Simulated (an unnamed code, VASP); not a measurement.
## Two plane-wave programs on SnO2

Contents of POSCAR:

```
SnO2
1.0
    4.7586162600      0.0000000000      0.0000000000
    0.0000000000      4.7586162600      0.0000000000
    0.0000000000      0.0000000000      3.2001508000
Sn O
2 4
Direct
    0.0000000000      0.0000000000      0.0000000000
    0.5000000000      0.5000000000      0.5000000000
    0.3059062700      0.3059062700      0.0000000000
    0.1940937300      0.8059062700      0.5000000000
    0.6940937300      0.6940937300      0.0000000000
    0.8059062700      0.1940937300      0.5000000000
```

Contents of INCAR.step1:

```
PREC = Accurate ; ENCUT = 520
EDIFF = 1E-5 ; ISMEAR = -1
SIGMA = 0.02 ; LREAL = False
LASPH = True ; NELM = 80
ALGO = Normal ; ISIF = 2
LWAVE = True ; LCHARG = False
NBANDS = 35 ; GGA = PE
KPAR = 4
```

The input INCAR.step2:

```
PREC = Accurate ; ENCUT = 520
EDIFF = 1E-6 ; ISMEAR = -1
SIGMA = 0.02 ; LREAL = False
LASPH = True ; NELM = 80
ALGO = Normal ; ISIF = 2
LWAVE = False ; LCHARG = False
GGA = PE ; LHFCALC = True
AEXX = 0.25 ; PRECFOCK = Fast
NBANDS = 35 ; ISTART = 1
KPAR = 4
```

The input KPOINTS:

```
regular mesh
0
Gamma
  4 4 6
```

Input for the unnamed code:

```yaml
crystal:
  lattice:
    - [4.75861626, 0.0, 0.0]
    - [0.0, 4.75861626, 0.0]
    - [0.0, 0.0, 3.2001508]
  atoms:
    - { symbol: Sn, position: [0.0, 0.0, 0.0] }
    - { symbol: Sn, position: [0.5, 0.5, 0.5] }
    - { symbol: O, position: [0.30590627, 0.30590627, 0.0] }
    - { symbol: O, position: [0.19409373, 0.80590627, 0.5] }
    - { symbol: O, position: [0.69409373, 0.69409373, 0.0] }
    - { symbol: O, position: [0.80590627, 0.19409373, 0.5] }
  symmetry: { tolerance: 0.0003 }
hamiltonian:
  xc: pbe0
  pseudopotentials: { kind: paw, paw: { folder: soft_1 } }
basis:
  ecutwfc: 420
magnetization:
  spin_polarized: false
scf:
  occupations: { method: fermi_dirac, width: 0.02 }
kpoints:
  mp_grid: { grid: [4, 4, 6], shift: [0, 0, 0] }
output:
  forces: true
  stress: true
  eigenvalues: true
  bader: true
  populations: true
  elf: true
  write_potential: true
  write_density: true
  volumetric_format: npy
  dos:
    e_range: [-12, 8]
    de: 0.05
    projected: { site_lists: { O: [O], Sn: [Sn] } }
```

Alike in both runs: task single point; functional PBE0; k mesh 4 × 4 × 6; occupations fermi-dirac, width 0.02 eV; no spin polarisation.

|  | VASP | unnamed code |
| --- | --- | --- |
| version | VASP 6.6.1 | unnamed code |
| potentials or method | VASP PAW PBE potentials, release 64 (Sn_d, O) | PAW plane waves |
| plane-wave cutoff (eV) | 520 | 420 |
| valence electrons in the cell | 52 | 52 |

```csv
,VASP,unnamed code,unnamed code less VASP
gap on the k mesh at the Fermi level (eV),3.57,3.57,-0.006
pressure (GPa),-0.7,-1.5,-0.76
"traceless stress, the component that is largest in VASP (GPa)",-0.44,-0.68,-0.249
rms of the force components (eV/Å),0.017,0.029,+0.0116
```

Atom by atom the forces differ by 0.012 eV/Å (rms over components). The unnamed code's warnings: stress exchange threshold loose, stress scf threshold loose.

Run times:

|  | unnamed code | VASP |
| --- | --- | --- |
| wall time | 50 s | not given |
| run on | 2 threads | 4 cores (one MPI rank each) |
| processor | Arm Neoverse V2 | AMD EPYC 9R14 (Zen 4) |
| launch command | `dft run input.yaml --threads 2 --pin off --max-ram 5632MiB --backend cpu --events-out ev --progress --plain --runs-dir out` | `mpirun -np 4 vasp_std > vasp.out` |

Each run was timed once on a shared host, so it is rough. A run may also have computed things that aren't shown. The unnamed code was a development build. These times show the scale of the cost.
